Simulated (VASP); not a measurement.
# Al3Pd in VASP: a series of runs, part 2 of 2

VASP 6.6.1. The steps go on from the part before.

**4. Single point, r2SCAN**

This run uses another cell than the first one, of 16.29 Å³/atom.

POSCAR

```
Al3Pd
1.0
    4.0243200449      0.0000000000      0.0000000000
    0.0000000000      4.0243200449      0.0000000000
    0.0000000000      0.0000000000      4.0243200449
Pd Al
1 3
Direct
    0.0000000000      0.0000000000      0.0000000000
    0.5000000000      0.5000000000      0.0000000000
    0.5000000000      0.0000000000      0.5000000000
    0.0000000000      0.5000000000      0.5000000000
```

INCAR.step1

```
SYSTEM = Al3Pd
PREC = Accurate
ENCUT = 550
ISMEAR = -1
SIGMA = 0.05
LREAL = .FALSE.
LASPH = .TRUE.
NELM = 120
NBANDS = 18
GGA = PE
ALGO = Normal
EDIFF = 1E-5
LWAVE = .TRUE.
LCHARG = .FALSE.
GGA_COMPAT = .FALSE.
```

INCAR.step2

```
SYSTEM = Al3Pd
PREC = Accurate
ENCUT = 550
EDIFF = 1E-6
ISMEAR = -1
SIGMA = 0.05
LREAL = .FALSE.
LASPH = .TRUE.
NELM = 120
ALGO = Normal
ISIF = 2
LWAVE = .FALSE.
LCHARG = .TRUE.
METAGGA = R2SCAN
LMIXTAU = .TRUE.
LELF = .TRUE.
LVHAR = .TRUE.
NBANDS = 18
ISTART = 1
GGA_COMPAT = .FALSE.
```

KPOINTS

```
Automatic mesh
0
G
  7 7 7
  0 0 0
```

Potentials or basis: VASP PAW PBE potentials, release 64 (Pd, Al).

Started as:

```sh
$ cat potpaw_PBE.64/Pd/POTCAR potpaw_PBE.64/Al/POTCAR > POTCAR
$ cp INCAR.step1 INCAR
$ mpirun -np 1 vasp_std > vasp.out
$ cp INCAR.step2 INCAR
$ mpirun -np 1 vasp_std > vasp.out
```

OUTCAR:

```text
SYSTEM = Al3Pd
   PREC = Accurate
   ENCUT = 550
   EDIFF = 1E-6
   ISMEAR = -1
   LREAL = .FALSE.
   LASPH = .TRUE.
   NELM = 120
   ISIF = 2
   METAGGA = R2SCAN
   ISTART = 1

 ion  position               nearest neighbor table
   1  0.000  0.000  0.000-   2 2.85   3 2.85   4 2.85   3 2.85   4 2.85   2 2.85   4 2.85   4 2.85
                             2 2.85   3 2.85   3 2.85   2 2.85
   2  0.500  0.500  0.000-   1 2.85   3 2.85   4 2.85   3 2.85   4 2.85   1 2.85   3 2.85   3 2.85
[... 619 lines left out ...]
  --------------------------------------------------------------------------------------
  -------------------------------------------------------------------------------------
  Total       -3.2013916     -3.2013916     -3.2013916      0.0000000      0.0000000     -0.0000000
  in kB      -78.6994764    -78.6994764    -78.6994764      0.0000000      0.0000000     -0.0000000
  external PRESSURE =     -78.6994764 kB  Pullay stress =       0.0000000 kB

 VOLUME and BASIS-vectors are now :
 -----------------------------------------------------------------------------
  energy-cutoff  :      550.00
  volume of cell :       65.17
      direct lattice vectors                 reciprocal lattice vectors
     4.024320045  0.000000000  0.000000000     0.248489183  0.000000000  0.000000000
     0.000000000  4.024320045  0.000000000     0.000000000  0.248489183  0.000000000
     0.000000000  0.000000000  4.024320045     0.000000000  0.000000000  0.248489183

 POSITION                                       TOTAL-FORCE (eV/Angst)
 -----------------------------------------------------------------------------------
      0.00000      0.00000      0.00000         0.000000      0.000000      0.000000
      2.01216      2.01216      0.00000         0.000000      0.000000      0.000000
      2.01216      0.00000      2.01216         0.000000      0.000000      0.000000
      0.00000      2.01216      2.01216         0.000000      0.000000      0.000000
 -----------------------------------------------------------------------------------
    total drift:                               -0.000000      0.000000      0.000000

  FREE ENERGIE OF THE ION-ELECTRON SYSTEM (eV)
  ---------------------------------------------------
  free  energy   TOTEN  =       -44.4058539898 eV

  energy  without entropy=      -44.3829379842  energy(sigma->0) =      -44.39439599
```

Run time: 54 s. Hardware: 1 thread of Intel Xeon (Emerald Rapids), shared host; peak memory 0.19 GiB.

Results:

```
Free energy            : -44.4059 eV
Pressure               : -7.9 GPa
Band gap on the k mesh : zero (an odd number of electrons rules out a gap without spin polarisation)
```

Levels at points of the mesh, in eV from the Fermi level:
| k point | band 5 | band 6 | band 7 | band 8 | band 9 | band 10 | band 11 | band 12 | band 13 | band 14 |
| --- | --- | --- | --- | --- | --- | --- | --- | --- | --- | --- |
| (0.00, 0.00, 0.00) | -3.67 | -3.67 | -2.42 | -2.42 | -2.42 | 0.08 | 1.71 | 1.71 | 5.94 | 5.94 |

Caveat: the cell stands under tension; the PAW data sets were made with another functional, which shifts forces and pressure a little.

**5. Single point, r2SCAN**

This run uses another cell than the first one, of 15.99 Å³/atom.

POSCAR

```
Al3Pd
1.0
    3.9988489825      0.0000000000      0.0000000000
    0.0000000000      3.9988489825      0.0000000000
    0.0000000000      0.0000000000      3.9988489825
Pd Al
1 3
Direct
    0.0000000000      0.0000000000      0.0000000000
    0.5000000000      0.5000000000      0.0000000000
    0.5000000000      0.0000000000      0.5000000000
    0.0000000000      0.5000000000      0.5000000000
```

INCAR.step1

```
ALGO     = Normal         # electronic algorithm
EDIFF    = 1E-5           # SCF threshold, eV
ENCUT    = 550            # plane-wave cutoff, eV
GGA      = PE             # functional
GGA_COMPAT= False        
ISMEAR   = -1             # smearing method
LASPH    = True           # aspherical terms in the spheres
LCHARG   = False          # write CHGCAR
LREAL    = False          # projectors in reciprocal space
LWAVE    = True           # write WAVECAR
NBANDS   = 18             # bands
NELM     = 120            # most SCF steps
PREC     = Accurate       # precision mode
SIGMA    = 0.05           # smearing width, eV
```

INCAR.step2

```
ALGO     = Normal         # electronic algorithm
EDIFF    = 1E-6           # SCF threshold, eV
ENCUT    = 550            # plane-wave cutoff, eV
GGA_COMPAT= False        
ISIF     = 2              # what is computed and relaxed
ISMEAR   = -1             # smearing method
ISTART   = 1            
LASPH    = True           # aspherical terms in the spheres
LCHARG   = False          # write CHGCAR
LMIXTAU  = True         
LREAL    = False          # projectors in reciprocal space
LWAVE    = False          # write WAVECAR
METAGGA  = R2SCAN         # meta-GGA
NBANDS   = 18             # bands
NELM     = 120            # most SCF steps
PREC     = Accurate       # precision mode
SIGMA    = 0.05           # smearing width, eV
```

KPOINTS

```
k-points
0
Gamma
  7 7 7
```

Started as:

```sh
$ cat potpaw_PBE.64/Pd/POTCAR potpaw_PBE.64/Al/POTCAR > POTCAR
$ cp INCAR.step1 INCAR
$ mpirun -np 1 vasp_std > vasp.out
$ cp INCAR.step2 INCAR
$ mpirun -np 1 vasp_std > vasp.out
```

It took 2 min on 1 thread of Intel Xeon (Emerald Rapids), shared host; peak memory 0.19 GiB.

The run converged. Its results:

```yaml
Free_energy: -44.4598 eV
Pressure: -6.2 GPa
Band_gap_on_the_k_mesh: zero (an odd number of electrons rules out a gap without spin polarisation)
```

Levels at points of the mesh, in eV from the Fermi level:
| k point | band 5 | band 6 | band 7 | band 8 | band 9 | band 10 | band 11 | band 12 | band 13 | band 14 |
| --- | --- | --- | --- | --- | --- | --- | --- | --- | --- | --- |
| (0.00, 0.00, 0.00) | -3.76 | -3.76 | -2.46 | -2.46 | -2.46 | 0.04 | 1.80 | 1.80 | 6.02 | 6.02 |

Caveat: the cell stands under tension; the PAW data sets were made with another functional, which shifts forces and pressure a little.

**6. The runs side by side**

```tsv
level	cell	k mesh	cutoff (eV)	gap on the mesh (eV)	pressure (GPa)
PBEsol	a = 3.875 Å, 4 atoms	7 × 7 × 7	500	none	5.1
PBEsol	a = 3.947 Å, angles 90.0, 90.0, 88.9°, 4 atoms	6 × 6 × 6	500	none	-2.0
r2SCAN	a = 4.024 Å, 4 atoms	7 × 7 × 7	550	none	-7.9
r2SCAN	a = 3.999 Å, 4 atoms	7 × 7 × 7	550	none	-6.2
```

Alike in all rows: task single point; potentials or basis VASP PAW PBE potentials, release 64 (Pd, Al); no spin polarisation; smearing fermi-dirac 0.05 eV.

Caveats: the PAW data sets were made with another functional, which shifts forces and pressure a little; the cell stands under tension (at least some runs); the cell stands under pressure (at least some runs).

Absolute energies hang on the potentials; compare differences alone.
